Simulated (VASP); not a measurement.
Wanted: the native input for a VASP 6.6.1 run.

| Quantity | Value |
| --- | --- |
| Task | single point |
| Functional | PBE |
| Potentials or basis | VASP PAW PBE potentials, release 64 (Tl_d, F) |
| Cutoff | 520 eV |
| k mesh | 6 × 6 × 6 |
| Occupations | gaussian, width 0.1 eV |
| Spin | no spin polarisation |
| Dipole correction | no |
| Further INCAR settings | ALGO = Normal; EDIFF = 1e-06; NBANDS = 34 |

The structure of Tl3F2 lies in POSCAR:

```
Tl3F2
1.0
    1.8993743611      1.0966042986      8.8045636319
   -1.8993743611      1.0966042986      8.8045636319
    0.0000000000     -2.1932085973      8.8045636319
Tl F
3 2
Direct
    0.0000000000      0.0000000000      0.0000000000
    0.2095000000      0.2095000000      0.2095000000
    0.7905000000      0.7905000000      0.7905000000
    0.4000000000      0.4000000000      0.4000000000
    0.6000000000      0.6000000000      0.6000000000
```

One way to write it, as run:

INCAR

```
SYSTEM = Tl3F2
PREC = Accurate
ENCUT = 520
EDIFF = 1E-6
ISMEAR = 0
SIGMA = 0.1
LREAL = .FALSE.
LASPH = .TRUE.
NELM = 100
ALGO = Normal
ISIF = 2
LWAVE = .FALSE.
LCHARG = .FALSE.
GGA = PE
NBANDS = 34
```

KPOINTS

```
regular mesh
0
G
  6 6 6
  0 0 0
```

Potentials or basis: VASP PAW PBE potentials, release 64 (Tl_d, F).

Command:

```sh
$ cat potpaw_PBE.64/Tl_d/POTCAR potpaw_PBE.64/F/POTCAR > POTCAR
$ mpirun -np 1 vasp_std > vasp.out
```

It gave:

| Item | Value |
| --- | --- |
| Pressure | 4.6 GPa |
| Largest force | 0.528 eV/Å |
| Band gap on the k mesh | zero (an odd number of electrons rules out a gap without spin polarisation) |

Caveat: the cell stands under pressure; spin-orbit coupling is left out, which moves the levels of the heavy elements.

It took 4.7 min on 1 thread of Intel(R) Xeon(R) 6975P-C (Granite Rapids) (shared host), peak memory 0.66 GiB.
